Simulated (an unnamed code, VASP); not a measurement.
## Al2GaN3: VASP beside the unnamed code

File INCAR:

```
SYSTEM = Al2GaN3
PREC = Accurate ; ENCUT = 600
EDIFF = 1E-6 ; ISMEAR = 0
SIGMA = 0.1 ; LREAL = .FALSE.
LASPH = .TRUE. ; NELM = 60
ALGO = Normal ; ISIF = 3
LWAVE = .FALSE. ; LCHARG = .FALSE.
GGA = PE ; IBRION = 2
NSW = 90 ; EDIFFG = -0.04
```

KPOINTS

```
Automatic mesh
0
G
  3 3 4
  0 0 0
```

Contents of POSCAR:

```
Al2GaN3
1.0
    5.8340092000      0.0000000000      0.0000000000
   -2.9170046000      5.0524001700      0.0000000000
    0.0000000000      0.0000000000      5.4718453500
Al Ga N
4 2 6
Direct
    0.6666666700      0.0000000000      0.0000000000
    0.3333333300      0.3333333300      0.0000000000
    0.0000000000      0.6666666700      0.0000000000
    0.0000000000      0.0000000000      0.5000000000
    0.6666666700      0.3333333300      0.5000000000
    0.3333333300      0.6666666700      0.5000000000
    0.6666666700      0.0000000000      0.3750000000
    0.3333333300      0.3333333300      0.3750000000
    0.0000000000      0.6666666700      0.3750000000
    0.0000000000      0.0000000000      0.8750000000
    0.6666666700      0.3333333300      0.8750000000
    0.3333333300      0.6666666700      0.8750000000
```

Input for the unnamed code:

```yaml
crystal:
  lattice:
    - [5.8340092, 0.0, 0.0]
    - [-2.9170046, 5.05240017, 0.0]
    - [0.0, 0.0, 5.47184535]
  atoms:
    - { symbol: Al, position: [0.66666667, 0.0, 0.0] }
    - { symbol: Al, position: [0.33333333, 0.33333333, 0.0] }
    - { symbol: Al, position: [0.0, 0.66666667, 0.0] }
    - { symbol: Al, position: [0.0, 0.0, 0.5] }
    - { symbol: Ga, position: [0.66666667, 0.33333333, 0.5] }
    - { symbol: Ga, position: [0.33333333, 0.66666667, 0.5] }
    - { symbol: "N", position: [0.66666667, 0.0, 0.375] }
    - { symbol: "N", position: [0.33333333, 0.33333333, 0.375] }
    - { symbol: "N", position: [0.0, 0.66666667, 0.375] }
    - { symbol: "N", position: [0.0, 0.0, 0.875] }
    - { symbol: "N", position: [0.66666667, 0.33333333, 0.875] }
    - { symbol: "N", position: [0.33333333, 0.66666667, 0.875] }
basis:
  ecutwfc: 420
kpoints:
  mp_grid: { grid: [3, 3, 4] }
hamiltonian:
  xc: pbe
scf:
  occupations: { method: gaussian, width: 0.1 }
  lower_state_search: "off"
output:
  forces: true
  stress: true
  eigenvalues: true
relax:
  adjacent_minimum: "off"
  f_tol: 0.04
  max_steps: 70
  cell: { stress_tol: 0.4 }
```

Alike in both runs: task relaxation of cell and atoms; functional PBE; k mesh 3 × 3 × 4; occupations gaussian, width 0.1 eV; no spin polarisation.

|  | VASP | unnamed code |
| --- | --- | --- |
| version | VASP 6.6.1 | unnamed code |
| potentials or method | VASP PAW PBE potentials, release 64 (Al, Ga_d, N) | scalar-relativistic, plane waves, PAW |
| plane-wave cutoff (eV) | 600 | 420 |
| valence electrons in the cell | 68 | 68 |

```csv
,VASP,unnamed code,unnamed code less VASP
"gap on the k mesh at the Fermi level, each at its own relaxed structure (eV)",3.22,3.20,-0.021
relaxed volume (Å³/atom),10.99,11.01,+0.019
relaxed length of the cell vector where the two differ most in proportion (Å),5.464,5.469,+0.0042
```

Noted on VASP's run: the volume moved by over 15 %.

Run times:

|  | VASP | unnamed code |
| --- | --- | --- |
| wall time | not given | 70 s |
| run on | 1 core | 1 thread |
| processor | Intel Xeon 6975P-C (Granite Rapids) | Arm Neoverse V1 |
| launch command | `mpirun -np 1 vasp_std > vasp.out` | `dft run input.yaml --threads 1 --pin off --max-ram 2560MiB --backend cpu --events-out ev --progress --plain --runs-dir out` |

Each time is that of a single run on a host shared with other jobs, which can slow it. The unnamed code's time covers its whole relaxation, of 8 steps. The unnamed code was a development build.
